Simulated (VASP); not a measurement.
# YFeS2 (I222) in VASP: further runs

YFeS2 is run at these levels: PBEsol; tasks: single point, relaxation of cell and atoms.

Everything below comes from runs of VASP 6.6.1. Logs are shortened: lines on timing, memory, paths and dates and some standing lists are left out, and cuts for length are marked.

## Step 1: The cell of the first run

The structure is orthorhombic, space group I222 (No. 23). Conventional cell: a = 5.006 Å, b = 6.451 Å, c = 10.726 Å, α = 90.00°, β = 90.00°, γ = 90.00°. S (site symmetry 1) has 2 Fe at 2.14 to 2.17 Å and 2 Y at 2.58 to 2.61 Å within 2.8 Å. Y (site symmetry 2) has 4 S at 2.58 to 2.61 Å and 1 Fe at 3.00 Å within 3.4 Å. Fe (site symmetry 222) has 4 S at 2.14 Å and 2 Fe at 2.50 Å within 2.8 Å. Within 2.9 Å of Fe (site symmetry 222) lie 4 S at 2.17 Å and 2 Fe at 2.50 Å.

## Step 2: Single point, PBEsol

Input file INCAR:

```
PREC = Accurate ; ENCUT = 520
EDIFF = 1E-6 ; ISMEAR = -1
SIGMA = 0.012 ; LREAL = F
LASPH = T ; NELM = 100
ALGO = Normal ; ISIF = 2
LWAVE = F ; LCHARG = F
GGA = PS ; NBANDS = 41
```

Input file KPOINTS:

```
regular mesh
0
Gamma
  4 4 4
```

Input file POSCAR:

```
YFeS2
1.0
    0.0000000000     -0.0000002273      5.0060733792
    6.4514338195      0.0000000000      0.0000000000
    3.2257169097      5.3631717071     -2.5030364461
S Y Fe
4 2 2
Direct
    0.8605448434      0.1036127586      0.2106251416
    0.6499197018      0.8963872414      0.7893748584
    0.1394551566      0.3142379002      0.7893748584
    0.3500802982      0.6857620998      0.2106251416
    0.2796676469      0.7203323531      0.5593352937
    0.7203323531      0.2796676469      0.4406647063
    0.0000000000      0.0000000000      0.0000000000
    0.5000000000      0.0000000000      0.0000000000
```

Potentials or basis: VASP PAW PBE potentials, release 64 (S, Y_sv, Fe).

Run with:

```sh
> cat potpaw_PBE.64/S/POTCAR potpaw_PBE.64/Y_sv/POTCAR potpaw_PBE.64/Fe/POTCAR > POTCAR
> mpirun -np 1 vasp_std > vasp.out
```

OUTCAR:

```text
PREC = Accurate
   ENCUT = 520
   EDIFF = 1E-6
   ISMEAR = -1
   LREAL = F
   LASPH = T
   NELM = 100
   ISIF = 2
   GGA = PS

 ion  position               nearest neighbor table
   1  0.861  0.104  0.211-   7 2.14   8 2.17   6 2.58   5 2.61
   2  0.650  0.896  0.789-   7 2.14   8 2.17   5 2.58   6 2.61
   3  0.139  0.314  0.789-   7 2.14   8 2.17   5 2.58   6 2.61
   4  0.350  0.686  0.211-   7 2.14   8 2.17   6 2.58   5 2.61
   5  0.280  0.720  0.559-   3 2.58   2 2.58   4 2.61   1 2.61   7 3.00   6 4.13   6 4.13   6 4.13
                             6 4.13
   6  0.720  0.280  0.441-   4 2.58   1 2.58   3 2.61   2 2.61   7 3.00   5 4.13   5 4.13   5 4.13
                             5 4.13
   7  0.000  0.000  0.000-   2 2.14   1 2.14   4 2.14   3 2.14   8 2.50   8 2.50   6 3.00   5 3.00

   8  0.500  0.000  0.000-   1 2.17   2 2.17   3 2.17   4 2.17   7 2.50   7 2.50

  LATTYP: Found a body centered orthorhombic cell.
 ALAT       =     5.0060733792
 B/A-ratio  =     1.2887213852
 C/A-ratio  =     2.1426659928

  Lattice vectors:

 A1 = (   3.2257169098,  -5.3631717071,   2.5030364461)
 A2 = (  -3.2257169097,  -5.3631714798,  -2.5030369331)
 A3 = (   3.2257169097,   5.3631717071,  -2.5030364461)

Analysis of symmetry for initial positions (statically):
=====================================================================
 Subroutine PRICEL returns:
 Original cell was already a primitive cell.

 Routine SETGRP: Setting up the symmetry group for a
 body centered orthorhombic supercell.

 Subroutine GETGRP returns: Found  4 space group operations
 (whereof  4 operations were pure point group operations)
 out of a pool of  8 trial point group operations.

The static configuration has the point symmetry D_2 .

Analysis of symmetry for dynamics (positions and initial velocities):
=====================================================================
 Subroutine PRICEL returns:
 Original cell was already a primitive cell.

 Routine SETGRP: Setting up the symmetry group for a
 body centered orthorhombic supercell.

 Subroutine GETGRP returns: Found  4 space group operations
 (whereof  4 operations were pure point group operations)
 out of a pool of  8 trial point group operations.

The dynamic configuration has the point symmetry D_2 .

 Subroutine INISYM returns: Found  4 space group operations
 (whereof  4 operations are pure point group operations),
 and found     1 'primitive' translations

----------------------------------------------------------------------------------------

[... 104 lines left out ...]
   ISYM   =      2    0-nonsym 1-usesym 2-fastsym
   POTIM  = 0.5000    time-step for ionic-motion
   TEBEG  =    0.0;   TEEND  =   0.0 temperature during run
   PSTRESS=    0.0 pullay stress
   NELECT =      62.0000    total number of electrons
   NUPDOWN=      -1.0000    fix difference up-down
   EMIN   =  10.00;   EMAX   =-10.00  energy-range for DOS
   EFERMI =   0.00;   METHOD = LEGACY
   ISMEAR =    -1;   SIGMA  =   0.01  broadening in eV -4-tet -1-fermi 0-gaus
   EFERMI_NEDOS =   21; number of points for ismear=-14 and -15
   IALGO  =     38    algorithm
   IMIX   =      4    mixing-type and parameters
     AMIX     =   0.40;   BMIX     =  1.00
     AMIX_MAG =   1.60;   BMIX_MAG =  1.00
  volume/ion in A,a.u.               =      21.65       146.11
  Fermi-wavevector in a.u.,A,eV,Ry     =   1.162377  2.196574 18.383108  1.351120
  Thomas-Fermi vector in A             =   2.298939
   LORBIT       =      0    0 simple, 1 ext, 2 COOP (PROOUT), +10 PAW based schemes
   GGA     = PS    functional components
   LHFCALC =     F    Hartree Fock is set to
   AEXX    =    0.0000 exact exchange contribution
   IVDW    =     0    specifies the selected vdW correction
   LEPSILON=     F    determine dielectric tensor
   LRPA    =     F    only Hartree local field effects (RPA)
 non-spin polarized calculation
  energy-cutoff  :      520.00
  volume of cell :      173.21
 maximum number of plane-waves:      4681
 NGX is ok and might be reduce to    40
   NGX = 19   NGY = 23   NGZ = 25

 number of electron      61.9999989 magnetization

 Free energy of the ion-electron system (eV)
  ---------------------------------------------------
  ext. energy  EPLUGINS =         0.00000000
  ---------------------------------------------------
  free energy    TOTEN  =       -57.05058274 eV

  energy without entropy =      -57.04801121  energy(sigma->0) =      -57.04929698

 E-fermi :   4.3631     XC(G=0):  -9.7154

 val. band max:        4.3594756870   @ k =  -0.0000   0.0000   0.5000
 cond. band min:       4.3933956021   @ k =   0.2500   0.2500   0.0000
 fundamental gap:      0.0339199150
 Fermi energy:         4.3630927548

 k-point     1 :       0.0000    0.0000    0.0000
  band No.  band energies     occupation
      1     -38.5204      2.00000
      2     -38.5112      2.00000
      3     -18.7631      2.00000
      4     -18.7177      2.00000
      5     -18.6597      2.00000
      6     -18.6210      2.00000
[... 781 lines left out ...]
     40       7.0846      0.00000
     41       7.4904      0.00000

------------------------ aborting loop because EDIFF is reached ----------------------------------------

  FORCE on cell =-STRESS in cart. coord.  units (eV):
  Direction    XX          YY          ZZ          XY          YZ          ZX
  --------------------------------------------------------------------------------------
  -------------------------------------------------------------------------------------
  Total        0.3181401      0.1886393      0.3058593     -0.0000000     -0.0000000      0.0000000
  in kB        2.9427532      1.7448878      2.8291577     -0.0000000     -0.0000000      0.0000000
  external PRESSURE =       2.5055996 kB  Pullay stress =       0.0000000 kB

 VOLUME and BASIS-vectors are now :
 -----------------------------------------------------------------------------
  energy-cutoff  :      520.00
  volume of cell :      173.21
      direct lattice vectors                 reciprocal lattice vectors
     0.000000000 -0.000000227  5.006073379     0.000000000  0.093228408  0.199757364
     6.451433820  0.000000000  0.000000000     0.155004303 -0.093228417 -0.000000004
     3.225716910  5.363171707 -2.503036446     0.000000000  0.186456835  0.000000008

 POSITION                                       TOTAL-FORCE (eV/Angst)
 -----------------------------------------------------------------------------------
      1.34787      1.12962      3.78075         0.063510      0.052560     -0.002970
      8.32928      4.23355      1.27771        -0.063510     -0.052560     -0.002970
      4.57358      4.23355     -1.27771         0.063510     -0.052560      0.002970
      5.10357      1.12962      1.22533        -0.063510      0.052560      0.002970
      6.45143      2.99981      0.00000         0.000000     -0.012933     -0.000000
      3.22572      2.36336      2.50304        -0.000000      0.012933      0.000000
      0.00000      0.00000      0.00000        -0.000000      0.000000     -0.000000
      0.00000     -0.00000      2.50304        -0.000000      0.000000     -0.000000
 -----------------------------------------------------------------------------------
    total drift:                                0.000004      0.000002     -0.000001

  FREE ENERGIE OF THE ION-ELECTRON SYSTEM (eV)
  ---------------------------------------------------
  free  energy   TOTEN  =       -57.0505827380 eV

  energy  without entropy=      -57.0480112130  energy(sigma->0) =      -57.04929698
```

OSZICAR:

```text
N       E                     dE             d eps       ncg     rms          rms(c)
DAV:   1     0.550553860032E+03    0.55055E+03   -0.26903E+04  1476   0.146E+03
[... 12 lines left out ...]
DAV:  14    -0.570508333812E+02    0.78023E-03   -0.94636E-03  2336   0.544E-01    0.480E-01
DAV:  15    -0.570508067296E+02    0.26652E-04   -0.12850E-03  2335   0.369E-01    0.318E-01
DAV:  16    -0.570506065083E+02    0.20022E-03   -0.11143E-03  2376   0.283E-01    0.103E-01
DAV:  17    -0.570505826284E+02    0.23880E-04   -0.14024E-04  2487   0.817E-02    0.466E-02
DAV:  18    -0.570505831101E+02   -0.48178E-06   -0.13183E-05  1920   0.194E-02    0.321E-02
DAV:  19    -0.570505828598E+02    0.25036E-06   -0.12710E-05  1678   0.191E-02    0.180E-02
DAV:  20    -0.570505827380E+02    0.12179E-06   -0.44634E-06  1512   0.166E-02
   1 F= -.57050583E+02 E0= -.57049297E+02  d E =-.257152E-02
```

It took 2.5 min on 1 thread of Intel Xeon 6975P-C (Granite Rapids), shared host; peak memory 0.37 GiB.

Results:

- Free energy: -57.0506 eV
- Pressure: 0.3 GPa
- Largest force: 0.082 eV/Å
- Band gap on the k mesh: zero (band 31 reaches 4.57 eV, above the bottom of band 32 at 4.08 eV)

Forces in eV/Å, atoms in the order of the input:
```
S    0.064  0.053 -0.003
S   -0.064 -0.053 -0.003
S    0.064 -0.053  0.003
S   -0.064  0.053  0.003
Y    0.000 -0.013  0.000
Y    0.000  0.013  0.000
Fe   0.000  0.000  0.000
Fe   0.000  0.000  0.000
```

Stress tensor (GPa, compression positive):
```
0.29 0.00 0.00
0.00 0.17 0.00
0.00 0.00 0.28
```

Levels at points of the mesh, in eV from the Fermi level:
```tsv
k point	band 29	band 30	band 31	band 32	band 33	band 34
(0.00, 0.00, 0.00)	-0.60	-0.47	-0.32	-0.23	0.59	0.69
(0.50, 0.00, 0.00)	-0.80	-0.40	0.12	0.30	0.42	0.51
(0.00, 0.50, 0.00)	-0.48	-0.31	-0.25	-0.17	0.23	0.77
(0.50, 0.50, 0.00)	-0.67	-0.37	0.17	0.47	0.60	0.63
(0.00, 0.00, 0.50)	-0.62	-0.62	-0.14	0.00	0.27	0.90
```

Caveat: the PAW data sets were made with another functional, which shifts forces and pressure a little; the run has no spin polarisation.

## Step 3: Relaxation of cell and atoms, PBEsol

This run uses another cell than the first one, of 25.49 Å³/atom, 1.177 times its volume.

Input file INCAR:

```
SYSTEM = YFeS2
PREC     = Accurate       ! precision mode
ENCUT    = 600            ! plane-wave cutoff, eV
EDIFF    = 1E-7           ! SCF threshold, eV
ISMEAR   = -1             ! smearing method
SIGMA    = 0.012          ! smearing width, eV
LREAL    = .False.        ! projectors in reciprocal space
LASPH    = .True.         ! aspherical terms in the spheres
NELM     = 100            ! most SCF steps
ALGO     = Normal         ! electronic algorithm
ISIF     = 3              ! what is computed and relaxed
LWAVE    = .False.        ! write WAVECAR
LCHARG   = .False.        ! write CHGCAR
GGA      = PS             ! functional
IBRION   = 2              ! ionic algorithm
NSW      = 60             ! ionic steps
EDIFFG   = -0.01          ! ionic threshold
```

Input file KPOINTS:

```
Automatic mesh
0
Gamma
  4 4 4
  0 0 0
```

Input file POSCAR:

```
YFeS2
1.0
    0.0000000000      0.0000000000      5.6011164600
    6.4827731800      0.0000000000      0.0000000000
    3.2413865900      5.6166745000     -2.8005577200
S Y Fe
4 2 2
Direct
    0.8650000000      0.0850000000      0.2300000000
    0.6350000000      0.9150000000      0.7700000000
    0.1350000000      0.3150000000      0.7700000000
    0.3650000000      0.6850000000      0.2300000000
    0.2800000000      0.7200000000      0.5600000000
    0.7200000000      0.2800000000      0.4400000000
    0.0000000000      0.0000000000      0.0000000000
    0.5000000000      0.0000000000      0.0000000000
```

Potentials or basis: VASP PAW PBE potentials, release 64 (S, Y_sv, Fe).

Run with:

```sh
> cat potpaw_PBE.64/S/POTCAR potpaw_PBE.64/Y_sv/POTCAR potpaw_PBE.64/Fe/POTCAR > POTCAR
> mpirun -np 1 vasp_std > vasp.out
```

It took 42 min on 1 thread of Intel Xeon 6975P-C (Granite Rapids), shared host; peak memory 0.48 GiB.

The run converged. Its results:

```
Free energy                            : -57.0550 eV
Relaxed volume                         : 21.69 Å³/atom
Relaxed cell                           : a = 5.010 Å, b = 6.453 Å, c = 6.745 Å, α = 61.42°, β = 111.80°, γ = 90.00°
Space group after relaxing (to 0.05 Å) : I222 (No. 23)
Energy gained by relaxing              : 148.6 meV/atom
Ionic steps                            : 24
Pressure after relaxing                : 0.0 GPa
Largest force after relaxing           : 0.008 eV/Å
Band gap on the k mesh                 : zero (band 31 reaches 4.55 eV, above the bottom of band 32 at 4.07 eV)
```

Forces in eV/Å, atoms in the order of the input:
```
S   -0.001 -0.003 -0.008
S    0.001  0.003 -0.008
S   -0.001  0.003  0.008
S    0.001 -0.003  0.008
Y    0.000  0.001  0.000
Y    0.000 -0.001  0.000
Fe   0.000  0.000  0.000
Fe   0.000  0.000  0.000
```

Step by step:
| step | energy change (eV) | largest force (eV/Å) | pressure (GPa) | volume (Å³) |
| --- | --- | --- | --- | --- |
| 1 | 0.0000 | 0.9490 | -8.99 | 203.95 |
| 2 | -0.5944 | 1.3902 | 8.85 | 164.54 |
| 3 | -0.9361 | 0.6595 | 0.32 | 177.68 |
| 4 | -1.0654 | 0.3411 | 0.31 | 176.55 |
| 5 | -1.0995 | 0.3587 | 0.45 | 175.61 |
| 6 | -1.1402 | 0.2566 | -0.72 | 176.99 |
| 7 | -1.1460 | 0.2775 | -1.26 | 177.66 |
| 8 | -1.1712 | 0.1216 | -0.28 | 175.26 |
| 9 | -1.1737 | 0.1619 | 0.14 | 174.26 |
| 10 | -1.1796 | 0.1218 | 0.05 | 174.23 |
| 11 | -1.1858 | 0.0492 | -0.17 | 174.15 |
| 12 | -1.1865 | 0.0429 | 0.20 | 173.45 |
| 13 | -1.1865 | 0.0353 | 0.12 | 173.59 |
| 14 | -1.1872 | 0.0299 | 0.03 | 173.68 |
| 15 | -1.1874 | 0.0527 | -0.05 | 173.78 |
| 16 | -1.1881 | 0.0426 | -0.02 | 173.65 |
| 17 | -1.1885 | 0.0232 | 0.05 | 173.41 |
| 18 | -1.1887 | 0.0214 | -0.07 | 173.63 |
| 19 | -1.1887 | 0.0211 | -0.10 | 173.67 |
| 20 | -1.1888 | 0.0171 | -0.06 | 173.62 |
| 21 | -1.1889 | 0.0142 | -0.03 | 173.58 |
| 22 | -1.1889 | 0.0164 | 0.05 | 173.48 |
| 23 | -1.1889 | 0.0132 | 0.00 | 173.54 |
| 24 | -1.1889 | 0.0083 | 0.00 | 173.53 |

Final structure:
```yaml
crystal:
  lattice:
    - [0.00000, 0.00000, 5.01016]
    - [6.45331, 0.00000, 0.00000]
    - [3.22665, 5.36720, -2.50508]
  atoms:
    - { symbol: S, position: [0.86083, 0.10430, 0.21084] }
    - { symbol: S, position: [0.64999, 0.89570, 0.78916] }
    - { symbol: S, position: [0.13917, 0.31513, 0.78916] }
    - { symbol: S, position: [0.35001, 0.68487, 0.21084] }
    - { symbol: Y, position: [0.27915, 0.72085, 0.55830] }
    - { symbol: Y, position: [0.72085, 0.27915, 0.44170] }
    - { symbol: Fe, position: [0.00000, 0.00000, 0.00000] }
    - { symbol: Fe, position: [0.50000, 0.00000, 0.00000] }
```

Levels at points of the mesh, in eV from the Fermi level:
```
           k point  band 28  band 29  band 30  band 31  band 32  band 33  band 34  band 35
(0.00, 0.00, 0.00)    -0.76    -0.59    -0.47    -0.33    -0.22     0.58     0.69     1.16
(0.50, 0.00, 0.00)    -0.94    -0.80    -0.39     0.12     0.30     0.42     0.50     1.77
(0.00, 0.50, 0.00)    -0.89    -0.47    -0.31    -0.24    -0.17     0.22     0.77     1.31
(0.50, 0.50, 0.00)    -1.06    -0.67    -0.36     0.17     0.46     0.59     0.62     2.21
(0.00, 0.00, 0.50)    -0.63    -0.62    -0.61    -0.14    -0.01     0.27     0.89     1.69
```

Caveat: the PAW data sets were made with another functional, which shifts forces and pressure a little; the run has no spin polarisation.

## Step 4: Single point, PBEsol

Input file INCAR:

```
SYSTEM = YFeS2
ALGO     = Normal         ! electronic algorithm
EDIFF    = 1E-6           ! SCF threshold, eV
ENCUT    = 520            ! plane-wave cutoff, eV
GGA      = PS             ! functional
ISIF     = 2              ! what is computed and relaxed
ISMEAR   = -1             ! smearing method
LASPH    = .TRUE.         ! aspherical terms in the spheres
LCHARG   = .FALSE.        ! write CHGCAR
LREAL    = .FALSE.        ! projectors in reciprocal space
LWAVE    = .FALSE.        ! write WAVECAR
NBANDS   = 41             ! bands
NELM     = 100            ! most SCF steps
PREC     = Accurate       ! precision mode
SIGMA    = 0.012          ! smearing width, eV
```

Input file KPOINTS:

```
k-points
0
G
  4 4 4
  0 0 0
```

Input file POSCAR:

```
YFeS2
1.0
    0.0000000000     -0.0000002273      5.0060709447
    6.4514313018      0.0000000000      0.0000000000
    3.2257156509      5.3631623746     -2.5030352289
S Y Fe
4 2 2
Direct
    0.8605453949      0.1036120962      0.2106255879
    0.6499198070      0.8963879038      0.7893744121
    0.1394546051      0.3142376841      0.7893744121
    0.3500801930      0.6857623159      0.2106255879
    0.2796687421      0.7203312579      0.5593374843
    0.7203312579      0.2796687421      0.4406625157
    0.0000000000      0.0000000000      0.0000000000
    0.5000000000      0.0000000000      0.0000000000
```

Run with:

```sh
> cat potpaw_PBE.64/S/POTCAR potpaw_PBE.64/Y_sv/POTCAR potpaw_PBE.64/Fe/POTCAR > POTCAR
> mpirun -np 1 vasp_std > vasp.out
```

It took 95 s on 1 thread of Intel Xeon 6975P-C (Granite Rapids), shared host; peak memory 0.37 GiB.

Results (log left out):

* Free energy: -57.0506 eV
* Pressure: 0.3 GPa
* Largest force: 0.082 eV/Å
* Band gap on the k mesh: zero (band 31 reaches 4.57 eV, above the bottom of band 32 at 4.08 eV)

Forces in eV/Å, atoms in the order of the input:
```
S    0.064  0.053 -0.003
S   -0.064 -0.053 -0.003
S    0.064 -0.053  0.003
S   -0.064  0.053  0.003
Y    0.000 -0.013  0.000
Y    0.000  0.013  0.000
Fe   0.000  0.000  0.000
Fe   0.000  0.000  0.000
```

Stress tensor (GPa, compression positive):
```
0.29 0.00 0.00
0.00 0.17 0.00
0.00 0.00 0.28
```

Levels at points of the mesh, in eV from the Fermi level:
```
           k point  band 29  band 30  band 31  band 32  band 33  band 34
(0.00, 0.00, 0.00)    -0.60    -0.47    -0.32    -0.23     0.59     0.69
(0.50, 0.00, 0.00)    -0.80    -0.40     0.12     0.30     0.42     0.51
(0.00, 0.50, 0.00)    -0.48    -0.31    -0.25    -0.17     0.23     0.77
(0.50, 0.50, 0.00)    -0.67    -0.37     0.17     0.47     0.60     0.63
(0.00, 0.00, 0.50)    -0.62    -0.62    -0.14     0.00     0.27     0.90
```

Caveat: the PAW data sets were made with another functional, which shifts forces and pressure a little; the run has no spin polarisation. With open d or f shells a metallic result of PBEsol can be an artefact of self-interaction; +U or a hybrid may open a gap.
